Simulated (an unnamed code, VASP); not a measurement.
One calculation of Mn4Ga, two programs

Contents of INCAR:

```
SYSTEM = Mn4Ga
ALGO = Fast ; EDIFF = 1E-6
ENCUT = 520 ; GGA = PE
ISIF = 2 ; ISMEAR = 0
ISPIN = 2 ; LASPH = .TRUE.
LCHARG = .FALSE. ; LMAXMIX = 4
LORBIT = 11 ; LREAL = .FALSE.
LWAVE = .FALSE. ; MAGMOM = 4 4 4 4 0
NBANDS = 44 ; NELM = 150
PREC = Accurate ; SIGMA = 0.1
```

The input KPOINTS:

```
k-points
0
G
  6 6 4
  0 0 0
```

Contents of POSCAR:

```
Mn4Ga
1.0
    3.6762215500      0.0000000000      0.0000000000
   -1.8381107700      3.1837012500      0.0000000000
    0.0000000000      0.0000000000      6.2816123000
Mn Ga
4 1
Direct
    0.5237132500      0.0000000000      0.1234209700
    0.0000000000      0.5237132500      0.1234209700
    0.4762867500      0.4762867500      0.1234209700
    0.0000000000      0.0000000000      0.4692637500
    0.0000000000      0.0000000000      0.0503833900
```

Input for the unnamed code:

```yaml
crystal:
  lattice:
    - [3.67622155, 0.0, 0.0]
    - [-1.83811077, 3.18370125, 0.0]
    - [0.0, 0.0, 6.2816123]
  atoms:
    - { symbol: Mn, position: [0.52371325, 0.0, 0.12342097], spin: 4.0 }
    - { symbol: Mn, position: [0.0, 0.52371325, 0.12342097], spin: 4.0 }
    - { symbol: Mn, position: [0.47628675, 0.47628675, 0.12342097], spin: 4.0 }
    - { symbol: Mn, position: [0.0, 0.0, 0.46926375], spin: 4.0 }
    - { symbol: Ga, position: [0.0, 0.0, 0.05038339] }
basis:
  ecutwfc: 420
kpoints:
  mp_grid: { grid: [6, 6, 4] }
hamiltonian:
  xc: pbe
scf:
  occupations: { method: gaussian, width: 0.1 }
  lower_state_search: "off"
output:
  forces: true
  stress: true
  eigenvalues: true
  populations: true
magnetization:
  spin_polarized: true
```

Alike in both runs: task single point; functional PBE; k mesh 6 × 6 × 4; occupations gaussian, width 0.1 eV; collinear spin.

|  | VASP | unnamed code |
| --- | --- | --- |
| version | VASP 6.6.1 | unnamed code |
| potentials or method | VASP PAW PBE potentials, release 64 (Mn_pv, Ga_d) | scalar-relativistic, plane waves, PAW |
| plane-wave cutoff (eV) | 520 | 420 |
| valence electrons in the cell | 65 | 73 |

VASP gave:

| Item | Value |
| --- | --- |
| gap on the k mesh at the Fermi level (eV) | none |
| rms of the force components (eV/Å) | 6.338 |
| net moment per atom (μB) | 0.01 |
| size of the moment on the site where the two differ most (μB) | 0.20 |

**Question.** Estimate the unnamed code's values.

**Answer.** gap on the k mesh at the Fermi level (eV): none; rms of the force components (eV/Å): 5.865; net moment per atom (μB): 0.95; size of the moment on the site where the two differ most (μB): 3.98.

The net moments are unlike, so the other rows may belong to different states. Site moments also hang on the region over which each program counts them. Atom by atom the forces differ by 0.632 eV/Å (rms over components). A gap of «none» marks a metal or a gap that the smearing closes. VASP's potentials hold 65 valence electrons a cell and the unnamed code's 73, so a difference there can come from the potentials and not from the codes.

Cost of the runs:

- unnamed code: 20 s of wall time on 4 threads of an Intel Xeon at 2.5 GHz (Skylake/Cascade Lake), started by `dft run input.yaml --threads 4 --pin off --max-ram 8192MiB --backend cpu --events-out ev --progress --plain --runs-dir out`.

Each run was timed once on a host shared with other jobs, which can slow it. A time includes anything else that the run computed. The unnamed code was a development build. These times show the scale of the cost.
